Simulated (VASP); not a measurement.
Crystal: Ga2SiS.

```
Ga Si S
1.0
     3.87370    0.00000    0.00000
     0.00000    3.87370    0.00000
     0.00000    0.00000    5.26510
Ga Si S
2 1 1
Direct
  0.00000 0.00000 0.50000
  0.50000 0.50000 0.00000
  0.50000 0.50000 0.50000
  0.00000 0.00000 0.00000
```

The cell was generated, and may not be a known phase.

| Quantity | Value |
| --- | --- |
| Program | VASP 6.6.1 |
| Task | relaxation of cell and atoms |
| Functional | PBE |
| Potentials or basis | VASP PAW PBE potentials, release 64 (Ga_d, Si, S) |
| Cutoff | 500 eV |
| k mesh | 4 × 4 × 3 |
| Occupations | gaussian, width 0.15 eV |
| Spin | no spin polarisation |

At the start: pressure -4.6 GPa; volume 19.75 Å³/atom.

**Question.** How do energy, volume and symmetry change on relaxing?

**Answer.** Over 4 steps the energy falls by 24.5 meV/atom and the volume is 18.23 Å³/atom (-7.7 %); space group P4/mmm (No. 123, to 0.1 Å) before and after.

The path:
| step | energy change (eV) | largest force (eV/Å) | pressure (GPa) | volume (Å³) |
| --- | --- | --- | --- | --- |
| 1 | 0.0000 | 0.0000 | -4.57 | 79.01 |
| 2 | -0.0928 | 0.0000 | 0.42 | 72.74 |
| 3 | -0.0931 | 0.0000 | 0.12 | 73.04 |
| 4 | -0.0979 | 0.0000 | 0.06 | 72.92 |

Final structure:
```
Ga Si S
1.0
     3.74840    0.00000    0.00000
     0.00000    3.74840    0.00000
     0.00000    0.00000    5.18990
Ga Si S
2 1 1
Direct
  0.00000 0.00000 0.50000
  0.50000 0.50000 0.00000
  0.50000 0.50000 0.50000
  0.00000 0.00000 0.00000
```

Caveat: the k points lie up to 0.42 Å⁻¹ apart in the final cell, too coarse for converged energies and pressures of a metal.

The PBE cell relaxation behind this (4 atoms in its input) took 1.8 min of wall time on one MPI rank of Intel Xeon 8259CL. Launch command: `mpirun -np 1 vasp_std > vasp.out`. The host was shared, so the time is rough.
